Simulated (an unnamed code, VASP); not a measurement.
**Two plane-wave programs on AlO5**

The input INCAR:

```
ALGO = Normal
EDIFF = 1E-7
EDIFFG = -0.04
ENCUT = 600
GGA = PE
IBRION = 2
ISIF = 3
ISMEAR = 0
LASPH = T
LCHARG = F
LREAL = F
LWAVE = F
NELM = 100
NSW = 90
PREC = Accurate
SIGMA = 0.1
```

KPOINTS

```
k-points
0
Gamma
  6 6 6
```

File POSCAR:

```
AlO5
1.0
    2.6214660900      1.5135041500      2.9655536600
   -2.6214660900      1.5135041500      2.9655536600
    0.0000000000     -3.0270083000      2.9655536600
Al O
1 5
Direct
    0.5000000000      0.5000000000      0.5000000000
    0.5000000000      0.5000000000      0.0000000000
    0.0000000000      0.5000000000      0.5000000000
    0.5000000000      0.0000000000      0.5000000000
    0.7202809200      0.7202809200      0.7202809200
    0.2797190800      0.2797190800      0.2797190800
```

Input for the unnamed code:

```yaml
crystal:
  lattice:
    - [2.62146609, 1.51350415, 2.96555366]
    - [-2.62146609, 1.51350415, 2.96555366]
    - [0.0, -3.0270083, 2.96555366]
  atoms:
    - { symbol: Al, position: [0.5, 0.5, 0.5] }
    - { symbol: O, position: [0.5, 0.5, 0.0] }
    - { symbol: O, position: [0.0, 0.5, 0.5] }
    - { symbol: O, position: [0.5, 0.0, 0.5] }
    - { symbol: O, position: [0.72028092, 0.72028092, 0.72028092] }
    - { symbol: O, position: [0.27971908, 0.27971908, 0.27971908] }
basis:
  ecutwfc: 420
kpoints:
  mp_grid: { grid: [6, 6, 6] }
hamiltonian:
  xc: pbe
scf:
  occupations: { method: gaussian, width: 0.1 }
  lower_state_search: "off"
output:
  forces: true
  stress: true
  eigenvalues: true
relax:
  adjacent_minimum: "off"
  f_tol: 0.04
  max_steps: 70
  cell: { stress_tol: 0.4 }
```

Alike in both runs: task relaxation of cell and atoms; functional PBE; k mesh 6 × 6 × 6; occupations gaussian, width 0.1 eV; no spin polarisation.

|  | VASP | unnamed code |
| --- | --- | --- |
| version | VASP 6.6.1 | unnamed code |
| potentials or method | VASP PAW PBE potentials, release 64 (Al, O), cutoff 600 eV | scalar-relativistic, plane waves, PAW |
| valence electrons in the cell | 33 | 33 |

```tsv
	VASP	unnamed code	unnamed code less VASP
gap on the k mesh at the Fermi level, each at its own relaxed structure (eV)	none	none	-
relaxed volume (Å³/atom)	9.47	9.50	+0.031
relaxed length of the cell vector where the two differ most in proportion (Å)	3.852	3.857	+0.0047
```

A gap of «none» marks a metal or a gap that the smearing closes.

Noted on VASP's run: the volume moved by over 15 %.

Cost of the runs:

- unnamed code: 90 s of wall time on 1 thread of an Intel Xeon at 2.5 GHz (Skylake/Cascade Lake), started by `dft run input.yaml --threads 1 --pin off --max-ram 2560MiB --backend cpu --events-out ev --progress --plain --runs-dir out`.

Each time is that of a single run on a host shared with other jobs, which can slow it. The unnamed code's time covers its whole relaxation, of 10 steps. The unnamed code was a development build.
